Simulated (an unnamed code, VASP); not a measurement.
# One calculation of I, two programs

Contents of POSCAR:

```
I
1.0
    0.0000000000      2.3656004428      3.9098401324
    2.1922454667      0.0000000000      3.9098401324
    2.1922454667      2.3656004428      0.0000000000
I
1
Direct
    0.0000000000      0.0000000000      0.0000000000
```

File INCAR.step1:

```
SYSTEM = I
PREC = Accurate ; ENCUT = 520
EDIFF = 1E-5 ; ISMEAR = -1
SIGMA = 0.05 ; LREAL = .FALSE.
LASPH = .TRUE. ; NELM = 60
ALGO = Normal ; ISIF = 2
LWAVE = .TRUE. ; LCHARG = .FALSE.
NBANDS = 10 ; GGA = PE
```

The input INCAR.step2:

```
SYSTEM = I
PREC = Accurate ; ENCUT = 520
EDIFF = 1E-6 ; ISMEAR = -1
SIGMA = 0.05 ; LREAL = .FALSE.
LASPH = .TRUE. ; NELM = 60
ALGO = Normal ; ISIF = 2
LWAVE = .FALSE. ; LCHARG = .FALSE.
GGA = PE ; LHFCALC = .TRUE.
HFSCREEN = 0.2079 ; PRECFOCK = Normal
NBANDS = 10 ; ISTART = 1
```

The input KPOINTS:

```
Automatic mesh
0
G
  6 6 6
  0 0 0
```

File input.yaml:

```yaml
crystal:
  lattice:
    - [0.0, 2.3656004428, 3.9098401324]
    - [2.1922454667, 0.0, 3.9098401324]
    - [2.1922454667, 2.3656004428, 0.0]
  atoms:
    - { symbol: I, position: [0.0, 0.0, 0.0] }
kpoints:
  mp_grid: { grid: [6, 6, 6] }
scf:
  occupations: { method: fermi_dirac, width: 0.05 }
hamiltonian:
  xc: hse06
  pseudopotentials: { kind: all_electron, datasets: crystal }
output:
  forces: true
  stress: true
```

Alike in both runs: task single point; functional HSE06; k mesh 6 × 6 × 6; occupations fermi-dirac, width 0.05 eV; no spin polarisation.

|  | VASP | unnamed code |
| --- | --- | --- |
| version | VASP 6.6.1 | unnamed code |
| potentials or method | VASP PAW PBE potentials, release 64 (I), cutoff 520 eV | all-electron PAW datasets made for the crystal |

|  | VASP | unnamed code | unnamed code less VASP |
| --- | --- | --- | --- |
| gap on the k mesh at the Fermi level (eV) | none | none | - |
| pressure (GPa) | -0.7 | -0.5 | +0.16 |
| traceless stress, the component that is largest in VASP (GPa) | 1.29 | 1.13 | -0.165 |

A gap of «none» marks a metal or a gap that the smearing closes. The unnamed code ran all-electron here, and VASP with PAW potentials.

Spin-orbit coupling is off throughout. Noted on the unnamed code's run: the k mesh is thin for a metal, which can move the energy by tens of meV per atom.

Run times:

|  | VASP | unnamed code |
| --- | --- | --- |
| wall time | not given | 45 s |
| run on | 1 core | 2 threads |
| processor | Intel Xeon Platinum 8259CL (Skylake/Cascade Lake) | AMD EPYC 9R45 (Zen 5) |
| launch command | `mpirun -np 1 vasp_std > vasp.out` | `dft run input.yaml --threads 2 --pin off --max-ram 8192MiB --backend cpu --events-out ev --progress --plain --runs-dir out` |

Each run was timed once on a shared host, so it is rough. A time includes anything else that the run computed. The unnamed code was a development build.
